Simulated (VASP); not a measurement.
Wanted: the native input for a VASP 6.6.1 run.

```yaml
Task: single point
Functional: r2SCAN
Potentials_or_basis: VASP PAW PBE potentials, release 64 (Si, O)
Cutoff: 520 eV
k_mesh: 8 × 8 × 8
Occupations: gaussian, width 0.05 eV
Spin: no spin polarisation
Dipole_correction: no
Further_INCAR_settings: ALGO = Normal; EDIFF = 1e-06; NBANDS = 25
```

The system is SiO2.

```xyz
6
Lattice="-2.5071 2.5071 3.5582 2.5071 -2.5071 3.5582 2.5071 2.5071 -3.5582" Properties=species:S:1:pos:R:3 pbc="T T T"
Si    0.0000    0.0000    0.0000
Si    0.0000    2.5071    1.7791
O     1.2536    2.9994    2.6686
O     0.4922    1.2536    0.8895
O    -1.2536    2.0149    2.6686
O    -0.4922    3.7607    0.8895
```

This cell differs from its parent crystal: ratio of the length along z to the lengths across it x 0.96, volume and fractional coordinates fixed.

The input as run:

POSCAR

```
SiO2
1.0
   -2.5071288964      2.5071288964      3.5581924874
    2.5071288964     -2.5071288964      3.5581924874
    2.5071288964      2.5071288964     -3.5581924874
Si O
2 4
Direct
    0.0000000000      0.0000000000      0.0000000000
    0.7500000000      0.2500000000      0.5000000000
    0.9731664815      0.6250000000      0.8481664815
    0.3750000000      0.2231664815      0.3481664815
    0.7768335185      0.1250000000      0.1518335185
    0.8750000000      0.0268335185      0.6518335185
```

INCAR.step1

```
SYSTEM = SiO2
ALGO = Normal
EDIFF = 1E-4
ENCUT = 520
GGA = PE
ISMEAR = 0
LASPH = .True.
LCHARG = .False.
LREAL = .False.
LWAVE = .True.
NBANDS = 25
NELM = 60
PREC = Accurate
SIGMA = 0.05
```

INCAR.step2

```
SYSTEM = SiO2
ALGO = Normal
EDIFF = 1E-6
ENCUT = 520
ISIF = 2
ISMEAR = 0
ISTART = 1
LASPH = .True.
LCHARG = .False.
LMIXTAU = .True.
LREAL = .False.
LWAVE = .False.
METAGGA = R2SCAN
NBANDS = 25
NELM = 60
PREC = Accurate
SIGMA = 0.05
```

KPOINTS

```
k-points
0
Gamma
  8 8 8
  0 0 0
```

Potentials or basis: VASP PAW PBE potentials, release 64 (Si, O).

The run is started by

```sh
$ cat potpaw_PBE.64/Si/POTCAR potpaw_PBE.64/O/POTCAR > POTCAR
$ cp INCAR.step1 INCAR
$ mpirun -np 1 vasp_std > vasp.out
$ cp INCAR.step2 INCAR
$ mpirun -np 1 vasp_std > vasp.out
```

Results of the run:

- Pressure: 0.0 GPa
- Largest force: 0.051 eV/Å
- Band gap on the k mesh: 6.56 eV

Caveat: the PAW data sets were made with another functional, which shifts forces and pressure a little.

Wall time 4.5 min on 1 thread of AMD EPYC 9R45 96-Core Processor (Zen 5) (shared host), peak memory 0.27 GiB.
